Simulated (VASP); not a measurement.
# Be4ZnSe (P-6m2) in VASP: single point with PBE

Aim: the single point of Be4ZnSe with PBE.

Program: VASP 6.6.1. These are calculated values, not measurements. Logs are shortened: lines on timing, memory, paths and dates and some standing lists are left out, and cuts for length are marked.

## Step 1: The cell of the first run

Symmetry: P-6m2, No. 187, hexagonal system. The conventional cell has a = 3.763 Å, b = 3.763 Å, c = 6.835 Å, α = 90.00°, β = 90.00°, γ = 120.00°. Be (site symmetry -6m2) has 3 Zn at 2.17 Å and 6 Be at 2.39 Å within 2.9 Å. Within 2.9 Å of Be (site symmetry -6m2) lie 3 Se at 2.17 Å. Within 2.6 Å of Be (site symmetry 3m) lie 4 Be at 1.99 to 2.39 Å and 3 Zn at 2.39 Å and 1 Se at 2.42 Å. Zn (site symmetry -6m2) has 9 Be at 2.17 to 2.39 Å within 2.9 Å. Se (site symmetry -6m2) has 5 Be at 2.17 to 2.42 Å within 2.9 Å.

The cell was generated, and may not be a known phase.

## Step 2: Single point, PBE

INCAR reads:

```
SYSTEM = Be4ZnSe
PREC     = Accurate       ! precision mode
ENCUT    = 600            ! plane-wave cutoff, eV
EDIFF    = 1E-6           ! SCF threshold, eV
ISMEAR   = 0              ! smearing method
SIGMA    = 0.1            ! smearing width, eV
LREAL    = .False.        ! projectors in reciprocal space
LASPH    = .True.         ! aspherical terms in the spheres
NELM     = 120            ! most SCF steps
ALGO     = Normal         ! electronic algorithm
ISIF     = 2              ! what is computed and relaxed
LWAVE    = .False.        ! write WAVECAR
LCHARG   = .False.        ! write CHGCAR
GGA      = PE             ! functional
NBANDS   = 22             ! bands
GGA_COMPAT= .False.
```

KPOINTS reads:

```
Automatic mesh
0
Gamma
  6 6 4
  0 0 0
```

POSCAR reads:

```
Be4ZnSe
1.0
    3.7634246440      0.0000000000      0.0000000000
   -1.8817123220      3.2592213469      0.0000000000
    0.0000000000      0.0000000000      6.8351995207
Be Zn Se
4 1 1
Direct
    0.3333333333      0.6666666667      0.5000000000
    0.3333333333      0.6666666667      0.0000000000
    0.0000000000      0.0000000000      0.3540654698
    0.0000000000      0.0000000000      0.6459345302
    0.6666666667      0.3333333333      0.5000000000
    0.0000000000      0.0000000000      0.0000000000
```

Potentials or basis: VASP PAW PBE potentials, release 64 (Be, Zn, Se).

Command:

```bash
$ cat potpaw_PBE.64/Be/POTCAR potpaw_PBE.64/Zn/POTCAR potpaw_PBE.64/Se/POTCAR > POTCAR
$ mpirun -np 1 vasp_std > vasp.out
```

OUTCAR:

```text
SYSTEM = Be4ZnSe
   PREC = Accurate
   ENCUT = 600
   EDIFF = 1E-6
   ISMEAR = 0
   LREAL = .False.
   LASPH = .True.
   NELM = 120
   ISIF = 2
   GGA = PE

 ion  position               nearest neighbor table
   1  0.333  0.667  0.500-   5 2.17   5 2.17   5 2.17
   2  0.333  0.667  0.000-   6 2.17   6 2.17   6 2.17
   3  0.000  0.000  0.354-   4 1.99   5 2.39   5 2.39   5 2.39   6 2.42
   4  0.000  0.000  0.646-   3 1.99   5 2.39   5 2.39   5 2.39   6 2.42
   5  0.667  0.333  0.500-   1 2.17   1 2.17   1 2.17   4 2.39   3 2.39   3 2.39   4 2.39   3 2.39
                             4 2.39
   6  0.000  0.000  0.000-   2 2.17   2 2.17   2 2.17   4 2.42   3 2.42

  LATTYP: Found a hexagonal cell.
 ALAT       =     3.7634246440
 C/A-ratio  =     1.8162179842

  Lattice vectors:

 A1 = (   3.7634246440,   0.0000000000,   0.0000000000)
 A2 = (  -1.8817123220,   3.2592213469,   0.0000000000)
 A3 = (   0.0000000000,   0.0000000000,   6.8351995207)

Analysis of symmetry for initial positions (statically):
=====================================================================
 Subroutine PRICEL returns:
 Original cell was already a primitive cell.

 Routine SETGRP: Setting up the symmetry group for a
 hexagonal supercell.

 Subroutine GETGRP returns: Found 12 space group operations
 (whereof 12 operations were pure point group operations)
 out of a pool of 24 trial point group operations.

The static configuration has the point symmetry D_3h.

Analysis of symmetry for dynamics (positions and initial velocities):
=====================================================================
 Subroutine PRICEL returns:
 Original cell was already a primitive cell.

 Routine SETGRP: Setting up the symmetry group for a
 hexagonal supercell.

 Subroutine GETGRP returns: Found 12 space group operations
 (whereof 12 operations were pure point group operations)
 out of a pool of 24 trial point group operations.

The dynamic configuration has the point symmetry D_3h.

 Subroutine INISYM returns: Found 12 space group operations
 (whereof 12 operations are pure point group operations),
 and found     1 'primitive' translations

----------------------------------------------------------------------------------------

                                     Primitive cell

  volume of cell :      83.8394

  direct lattice vectors                    reciprocal lattice vectors
     3.763424644  0.000000000  0.000000000     0.265715431  0.153410875  0.000000000
    -1.881712322  3.259221347  0.000000000     0.000000000  0.306821751  0.000000000
     0.000000000  0.000000000  6.835199521     0.000000000  0.000000000  0.146301508

  length of vectors
     3.763424644  3.763424644  6.835199521     0.306821751  0.306821751  0.146301508

  position of ions in fractional coordinates (direct lattice)
     0.333333333  0.666666667  0.500000000
     0.333333333  0.666666667  0.000000000
     0.000000000  0.000000000  0.354065470
     0.000000000  0.000000000  0.645934530
     0.666666667  0.333333333  0.500000000
     0.000000000  0.000000000  0.000000000

  ion indices of the primitive-cell ions
   primitive index   ion index
                 1           1
                 2           2
                 3           3
                 4           4
                 5           5
                 6           6

----------------------------------------------------------------------------------------

 KPOINTS: Automatic mesh

Automatic generation of k-mesh.
 Grid dimensions read from file:
 generate k-points for:    6    6    4

 Generating k-lattice:

  Cartesian coordinates                     Fractional coordinates (reciprocal lattice)
     0.044285905  0.025568479  0.000000000     0.166666667 -0.000000000  0.000000000
     0.000000000  0.051136958  0.000000000     0.000000000  0.166666667  0.000000000
     0.000000000  0.000000000  0.036575377     0.000000000  0.000000000  0.250000000

  Length of vectors
     0.051136958  0.051136958  0.036575377

  Shift w.r.t. Gamma in fractional coordinates (k-lattice)
     0.000000000  0.000000000  0.000000000

 Subroutine IBZKPT returns following result:
 ===========================================

 Found     21 irreducible k-points:

 Following reciprocal coordinates:
            Coordinates               Weight
  0.000000  0.000000  0.000000      1.000000
  0.166667  0.000000  0.000000      6.000000
  0.333333  0.000000  0.000000      6.000000
  0.500000  0.000000  0.000000      3.000000
  0.166667  0.166667  0.000000      6.000000
  0.333333  0.166667  0.000000     12.000000
[... 13 lines left out ...]
  0.333333  0.166667  0.500000     12.000000
  0.333333  0.333333  0.500000      2.000000
   k-points           NKPTS =     21   k-points in BZ     NKDIM =     21   number of bands    NBANDS=     22
   number of dos      NEDOS =    301   number of ions     NIONS =      6
   total plane-waves  NPLWV =  50400
   dimension x,y,z NGX =    30 NGY =   30 NGZ =   56
   dimension x,y,z NGXF=    60 NGYF=   60 NGZF=  112
   ions per type =               4   1   1
   NGX,Y,Z   is equivalent  to a cutoff of  13.25, 13.25, 13.62 a.u.
   NGXF,Y,Z  is equivalent  to a cutoff of  26.50, 26.50, 27.24 a.u.
 SYSTEM =  Be4ZnSe
   PREC   = accura    normal or accurate (medium, high low for compatibility)
   ISTART =      0    job   : 0-new  1-cont  2-samecut
   ICHARG =      2    charge: 1-file 2-atom 10-const
   ISPIN  =      1    spin polarized calculation?
   LNONCOLLINEAR =      F non collinear calculations
   LSORBIT =      F    spin-orbit coupling
   LASPH  =      T    aspherical Exc in radial PAW
   ENCUT  =  600.0 eV  44.10 Ry    6.64 a.u.   7.52  7.52 13.65*2*pi/ulx,y,z
   NELM   =    120;   NELMIN=  2; NELMDL= -5     # of ELM steps
   EDIFF  = 0.1E-05   stopping-criterion for ELM
   LREAL  =      F    real-space projection
   EDIFFG = 0.1E-04   stopping-criterion for IOM
   NSW    =      0    number of steps for IOM
   IBRION =     -1    ionic relax: 0-MD 1-quasi-New 2-CG
   NFREE  =      0    steps in history (QN), initial steepest desc. (CG)
   ISIF   =      2    stress and relaxation
   ISYM   =      2    0-nonsym 1-usesym 2-fastsym
   POTIM  = 0.5000    time-step for ionic-motion
   TEBEG  =    0.0;   TEEND  =   0.0 temperature during run
   PSTRESS=    0.0 pullay stress
   NELECT =      26.0000    total number of electrons
   NUPDOWN=      -1.0000    fix difference up-down
   EMIN   =  10.00;   EMAX   =-10.00  energy-range for DOS
   EFERMI =   0.00;   METHOD = LEGACY
   ISMEAR =     0;   SIGMA  =   0.10  broadening in eV -4-tet -1-fermi 0-gaus
   EFERMI_NEDOS =   21; number of points for ismear=-14 and -15
   IALGO  =     38    algorithm
   IMIX   =      4    mixing-type and parameters
     AMIX     =   0.40;   BMIX     =  1.00
     AMIX_MAG =   1.60;   BMIX_MAG =  1.00
  volume/ion in A,a.u.               =      13.97        94.30
  Fermi-wavevector in a.u.,A,eV,Ry     =   1.108111  2.094026 16.706724  1.227910
  Thomas-Fermi vector in A             =   2.244634
   LORBIT       =      0    0 simple, 1 ext, 2 COOP (PROOUT), +10 PAW based schemes
   GGA     = PE    functional components
   LHFCALC =     F    Hartree Fock is set to
   AEXX    =    0.0000 exact exchange contribution
   IVDW    =     0    specifies the selected vdW correction
   LEPSILON=     F    determine dielectric tensor
   LRPA    =     F    only Hartree local field effects (RPA)
 non-spin polarized calculation
 Gauss-broadening in eV      SIGMA  =   0.10
  energy-cutoff  :      600.00
  volume of cell :       83.84
 maximum number of plane-waves:      2818
   NGX = 15   NGY = 15   NGZ = 27

 number of electron      25.9999998 magnetization

 Free energy of the ion-electron system (eV)
  ---------------------------------------------------
  ext. energy  EPLUGINS =         0.00000000
  ---------------------------------------------------
  free energy    TOTEN  =       -18.54966567 eV

  energy without entropy =      -18.54789278  energy(sigma->0) =      -18.54877922

 E-fermi :   4.8235     XC(G=0):  -9.6842

 val. band max:        4.6619512204   @ k =   0.1667   0.0000   0.0000
 cond. band min:       4.8906259659   @ k =   0.5000   0.0000   0.2500
 fundamental gap:      0.2286747455
 Fermi energy:         4.8235167612

 k-point     1 :       0.0000    0.0000    0.0000
  band No.  band energies     occupation
      1     -11.5171      2.00000
      2      -4.8048      2.00000
      3      -3.3705      2.00000
      4      -3.3705      2.00000
      5      -2.9742      2.00000
      6      -2.9742      2.00000
[... 14 lines left out ...]
     21       9.5331      0.00000
     22       9.5331      0.00000

 k-point     2 :       0.1667    0.0000    0.0000
  band No.  band energies     occupation
      1     -11.3596      2.00000
      2      -4.5157      2.00000
      3      -3.3656      2.00000
      4      -3.2989      2.00000
      5      -3.0841      2.00000
      6      -2.9848      2.00000
[... 14 lines left out ...]
     21       9.6939      0.00000
     22       9.9280      0.00000

 k-point     3 :       0.3333    0.0000    0.0000
  band No.  band energies     occupation
      1     -11.0018      2.00000
      2      -3.8794      2.00000
      3      -3.2514      2.00000
      4      -3.1646      2.00000
      5      -3.1409      2.00000
      6      -3.0058      2.00000
[... 14 lines left out ...]
     21      10.5742      0.00000
     22      11.4784      0.00000
[... 401 lines left out ...]
 k-point    20 :       0.3333    0.1667    0.5000
  band No.  band energies     occupation
      1     -10.7966      2.00000
      2      -3.5747      2.00000
      3      -3.2540      2.00000
      4      -3.1906      2.00000
      5      -3.0486      2.00000
      6      -2.9963      2.00000
[... 14 lines left out ...]
     21      11.5189      0.00000
     22      12.8355      0.00000

 k-point    21 :       0.3333    0.3333    0.5000
  band No.  band energies     occupation
      1     -10.6893      2.00000
      2      -3.3583      2.00000
      3      -3.2332      2.00000
      4      -3.1879      2.00000
      5      -3.0576      2.00000
      6      -3.0233      2.00000
[... 14 lines left out ...]
     21      10.9789      0.00000
     22      12.1678      0.00000

------------------------ aborting loop because EDIFF is reached ----------------------------------------

  FORCE on cell =-STRESS in cart. coord.  units (eV):
  Direction    XX          YY          ZZ          XY          YZ          ZX
  --------------------------------------------------------------------------------------
  -------------------------------------------------------------------------------------
  Total        0.3415350      0.3415350     -1.2032473      0.0000000     -0.0000000      0.0000000
  in kB        6.5267589      6.5267589    -22.9941414      0.0000000     -0.0000000      0.0000000
  external PRESSURE =      -3.3135412 kB  Pullay stress =       0.0000000 kB

 VOLUME and BASIS-vectors are now :
 -----------------------------------------------------------------------------
  energy-cutoff  :      600.00
  volume of cell :       83.84
      direct lattice vectors                 reciprocal lattice vectors
     3.763424644  0.000000000  0.000000000     0.265715431  0.153410875  0.000000000
    -1.881712322  3.259221347  0.000000000     0.000000000  0.306821751  0.000000000
     0.000000000  0.000000000  6.835199521     0.000000000  0.000000000  0.146301508

 POSITION                                       TOTAL-FORCE (eV/Angst)
 -----------------------------------------------------------------------------------
     -0.00000      2.17281      3.41760        -0.000000     -0.000000      0.000000
     -0.00000      2.17281      0.00000         0.000000     -0.000000      0.000000
      0.00000      0.00000      2.42011         0.000000     -0.000000      0.196442
      0.00000      0.00000      4.41509         0.000000     -0.000000     -0.196442
      1.88171      1.08641      3.41760         0.000000     -0.000000      0.000000
      0.00000      0.00000      0.00000         0.000000      0.000000      0.000000
 -----------------------------------------------------------------------------------
    total drift:                               -0.000000      0.000000      0.000000

  FREE ENERGIE OF THE ION-ELECTRON SYSTEM (eV)
  ---------------------------------------------------
  free  energy   TOTEN  =       -18.5496656654 eV

  energy  without entropy=      -18.5478927839  energy(sigma->0) =      -18.54877922
```

It took 64 s on 1 thread of Intel Xeon 8481C, shared host; peak memory 0.24 GiB.

Results:

| Quantity | Value |
| --- | --- |
| Free energy | -18.5497 eV |
| Pressure | -0.3 GPa |
| Largest force | 0.196 eV/Å |
| Band gap on the k mesh | zero (bands 13 and 14 overlap by 2.08 eV) |

Forces on the atoms (eV/Å):
```
Be   0.000  0.000  0.000
Be   0.000  0.000  0.000
Be   0.000  0.000  0.196
Be   0.000  0.000 -0.196
Zn   0.000  0.000  0.000
Se   0.000  0.000  0.000
```

Levels at points of the mesh, in eV from the Fermi level:
```
           k point  band 9  band 10  band 11  band 12  band 13  band 14  band 15  band 16  band 17  band 18
(0.00, 0.00, 0.00)   -4.56    -4.56    -1.34     0.12     1.03     1.44     1.44     1.88     1.88     2.86
(0.50, 0.00, 0.00)   -5.95    -5.82    -5.73    -2.46    -1.99     0.37     1.65     1.83     3.04     3.37
(0.00, 0.00, 0.50)   -4.55    -4.55    -3.90     0.73     1.27     1.27     2.12     2.12     2.41     2.41
(0.50, 0.00, 0.50)   -6.19    -5.78    -5.08    -2.17    -0.85    -0.47     0.33     0.64     2.64     4.59
```

The gap in the log of VASP goes by the Fermi energy; the results here count the filled bands.